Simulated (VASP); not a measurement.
Input of a VASP 6.6.1 run:

Contents of INCAR:

```
SYSTEM = FeCuSO
PREC = Accurate ; ENCUT = 700
EDIFF = 1E-6 ; ISMEAR = -1
SIGMA = 0.1 ; LREAL = .False.
LASPH = .True. ; NELM = 120
ALGO = Normal ; ISIF = 2
LWAVE = .False. ; LCHARG = .False.
GGA = PE ; NBANDS = 57
GGA_COMPAT = .False.
```

Contents of KPOINTS:

```
regular mesh
0
Gamma
  5 5 2
  0 0 0
```

Contents of POSCAR:

```
FeCuSO
1.0
    3.7863880000      0.0000000000      0.0000000000
    0.0000000000      3.7863880000      0.0000000000
    0.0000000000      0.0000000000      8.5646720000
Cu S Fe O
2 2 2 2
Direct
    0.7500000000      0.2500000000      0.5000000000
    0.2500000000      0.7500000000      0.5000000000
    0.2500000000      0.2500000000      0.3442000000
    0.7500000000      0.7500000000      0.6558000000
    0.2500000000      0.7500000000      0.0000000000
    0.7500000000      0.2500000000      0.0000000000
    0.2500000000      0.2500000000      0.9256000000
    0.7500000000      0.7500000000      0.0744000000
```

Potentials or basis: VASP PAW PBE potentials, release 64 (Cu_sv_GW, S, Fe_sv, O).

Command:

```console
$ cat potpaw_PBE.64/Cu_sv_GW/POTCAR potpaw_PBE.64/S/POTCAR potpaw_PBE.64/Fe_sv/POTCAR potpaw_PBE.64/O/POTCAR > POTCAR
$ mpirun -np 1 vasp_std > vasp.out
```

(1) Estimate the largest force.

(2) What does it give for the band gap on the k mesh?

(3) Predict the pressure.

Answers

(1) 0.842 eV/Å.

(2) zero (bands 47 and 48 overlap by 0.68 eV).

(3) -9.3 GPa.

Caveat: the k points lie up to 0.37 Å⁻¹ apart, too coarse for converged energies and pressures of a metal; the run has no spin polarisation; semilocal functionals often make such compounds metallic where correlation or magnetic order opens a gap, which also shifts bond lengths.

Timing: the PBE single point behind this (8 atoms in its input) took 2.6 min (wall time) on one MPI rank of Intel Xeon 6975P-C (Granite Rapids). The host was shared with other jobs.
